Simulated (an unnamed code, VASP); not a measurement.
One calculation of GaAs, two programs

Contents of INCAR:

```
SYSTEM = GaAs
PREC = Accurate
ENCUT = 400
EDIFF = 1E-8
ISMEAR = -1
SIGMA = 0.05
LREAL = .FALSE.
LASPH = .TRUE.
NELM = 120
ALGO = Normal
ISIF = 2
LWAVE = .FALSE.
LCHARG = .FALSE.
GGA = PE
LEFG = .TRUE.
NBANDS = 16
GGA_COMPAT = .FALSE.
```

The input KPOINTS:

```
regular mesh
0
G
  11 11 11
  0 0 0
```

The input POSCAR:

```
GaAs
1.0
   -0.0848055000      2.7844472500      2.7844472500
    2.7844472500     -0.0848055000      2.7844472500
    2.7844472500      2.7844472500     -0.0848055000
Ga As
1 1
Direct
    0.0000000000      0.0000000000      0.0000000000
    0.7500000000      0.7500000000      0.7500000000
```

Input for the unnamed code:

```yaml
crystal:
  lattice:
    - [-0.0848055, 2.78444725, 2.78444725]
    - [2.78444725, -0.0848055, 2.78444725]
    - [2.78444725, 2.78444725, -0.0848055]
  atoms:
    - { symbol: Ga, position: [0.0, 0.0, 0.0] }
    - { symbol: As, position: [0.75, 0.75, 0.75] }
kpoints:
  mp_grid: { grid: [11, 11, 11] }
scf:
  occupations: { method: fermi_dirac, width: 0.05 }
hamiltonian:
  xc: pbe
  pseudopotentials: { kind: all_electron, datasets: crystal }
output:
  forces: true
  stress: true
  eigenvalues: true
  efg: { contact_densities: true }
```

Change from the starting cell: equal xy, yz and zx shear strains of -3 %, crystal datasets.

Alike in both runs: task electric field gradients; functional PBE; k mesh 11 × 11 × 11; occupations fermi-dirac, width 0.05 eV; no spin polarisation.

|  | VASP | unnamed code |
| --- | --- | --- |
| version | VASP 6.6.1 | unnamed code |
| potentials or method | VASP PAW PBE potentials, release 64 (Ga_d, As), cutoff 400 eV | all-electron PAW with datasets made for the crystal, scalar-relativistic |

|  | VASP | unnamed code | unnamed code less VASP |
| --- | --- | --- | --- |
| rms of the force components (eV/Å) | 0.285 | 0.282 | -0.0029 |
| size of Vzz on the site where it differs most (V/Å²) | 26.4 | 25.5 | -0.87 |

Atom by atom the forces differ by 0.003 eV/Å (rms over components). The unnamed code ran all-electron here, and VASP with PAW potentials.

Cost of the runs:

|  | unnamed code | VASP |
| --- | --- | --- |
| wall time | 13 s | not given |
| run on | 1 thread | 1 core |
| processor | Intel Xeon 6975P-C (Granite Rapids) | Intel Xeon Platinum 8559C (Emerald Rapids) |
| launch command | `dft run input.yaml --threads 1 --pin off --max-ram 3072MiB --backend cpu --events-out ev --progress --plain --runs-dir out` | `mpirun -np 1 vasp_std > vasp.out` |

Each run was timed once on a shared host, so it is rough. A time includes anything else that the run computed. The unnamed code was a development build.
